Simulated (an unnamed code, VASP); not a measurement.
# TePt in VASP and in the unnamed code

File INCAR:

```
SYSTEM = TePt
ALGO = Normal
EDIFF = 1E-6
ENCUT = 520
GGA_COMPAT = .False.
ISIF = 2
ISMEAR = 0
LASPH = .True.
LCHARG = .False.
LMAXMIX = 4
LNONCOLLINEAR = .True.
LORBIT = 11
LORBMOM = .True.
LREAL = .False.
LSORBIT = .True.
LWAVE = .False.
MAGMOM = 0 0 0 0 0 0 0 0 0 0 0 0
NBANDS = 46
NELM = 150
PREC = Accurate
SIGMA = 0.05
```

The input KPOINTS:

```
k-points
0
Gamma
  8 8 8
  0 0 0
```

The input POSCAR:

```
TePt
1.0
    1.9720293273      1.1385516630      6.7256138238
   -1.9720293273      1.1385516630      6.7256138238
    0.0000000000     -2.2771033259      6.7256138238
Te Pt
2 2
Direct
    0.5970714192      0.5970714192      0.5970714192
    0.4029285808      0.4029285808      0.4029285808
    0.8693660604      0.8693660604      0.8693660604
    0.1306339396      0.1306339396      0.1306339396
```

Input for the unnamed code:

```yaml
crystal:
  lattice:
    - [1.9720293273, 1.138551663, 6.7256138238]
    - [-1.9720293273, 1.138551663, 6.7256138238]
    - [0.0, -2.2771033259, 6.7256138238]
  atoms:
    - { symbol: Te, position: [0.5970714192, 0.5970714192, 0.5970714192] }
    - { symbol: Te, position: [0.4029285808, 0.4029285808, 0.4029285808] }
    - { symbol: Pt, position: [0.8693660604, 0.8693660604, 0.8693660604] }
    - { symbol: Pt, position: [0.1306339396, 0.1306339396, 0.1306339396] }
basis:
  ecutwfc: 420
  ecutrho_ratio: 4
kpoints:
  mp_grid: { grid: [8, 8, 8] }
  band_path:
    path:
      - [[0.0, 0.0, 0.0], [0.5, 0.5, 0.5], [0.81422819, 0.18577181, 0.5]]
      - [[0.5, -0.18577181, 0.18577181], [0.5, 0.0, 0.0], [0.0, 0.0, 0.0], [0.34288591, -0.34288591, 0.0]]
      - [[0.65711409, 0.0, 0.34288591], [0.5, 0.0, 0.5], [0.0, 0.0, 0.0]]
    npoints: 10
hamiltonian:
  xc: lda
scf:
  occupations: { method: gaussian, width: 0.05 }
output:
  forces: true
  stress: true
  eigenvalues: true
  populations: true
  eigenstates:
    nscf_kmesh: { grid: [12, 12, 12] }
    de_dk: true
    e_range: [-2.5, 2.5]
  write_density: true
  write_potential: true
  elf: true
  volumetric_format: npy
magnetization:
  noncollinear: true
  spin_orbit: true
```

Alike in both runs: task single point; functional LDA; k mesh 8 × 8 × 8; occupations gaussian, width 0.05 eV; non-collinear spin, spin-orbit coupling.

|  | VASP | unnamed code |
| --- | --- | --- |
| version | VASP 6.6.1 | unnamed code |
| potentials or method | VASP PAW LDA potentials, release 64 (Te, Pt) | plane waves, PAW |
| plane-wave cutoff (eV) | 520 | 420 |
| valence electrons in the cell | 32 | 68 |

|  | VASP | unnamed code | unnamed code less VASP |
| --- | --- | --- | --- |
| pressure (GPa) | -1.4 | -1.7 | -0.32 |
| traceless stress, the component that is largest in VASP (GPa) | -0.52 | -0.39 | +0.131 |
| rms of the force components (eV/Å) | 0.070 | 0.076 | +0.0052 |

LDA's correlation is that of Perdew and Zunger in VASP and of Perdew and Wang (1992) in the unnamed code. Atom by atom the forces differ by 0.021 eV/Å (rms over components). VASP's potentials hold 32 valence electrons a cell and the unnamed code's 68, so a difference there can come from the potentials and not from the codes.

Time and hardware:

|  | VASP | unnamed code |
| --- | --- | --- |
| wall time | not given | 191 s |
| run on | 1 core | 4 threads |
| processor | virtual AMD Turin | Arm Neoverse V2 |
| launch command | `mpirun -np 1 vasp_ncl > vasp.out` | `dft run input.yaml --threads 4 --pin off --max-ram 9216MiB --backend cpu --events-out ev --progress --plain --runs-dir out` |

Each time is that of a single run on a shared host, so it is rough. A run may also have computed things that aren't shown. The unnamed code was a development build.
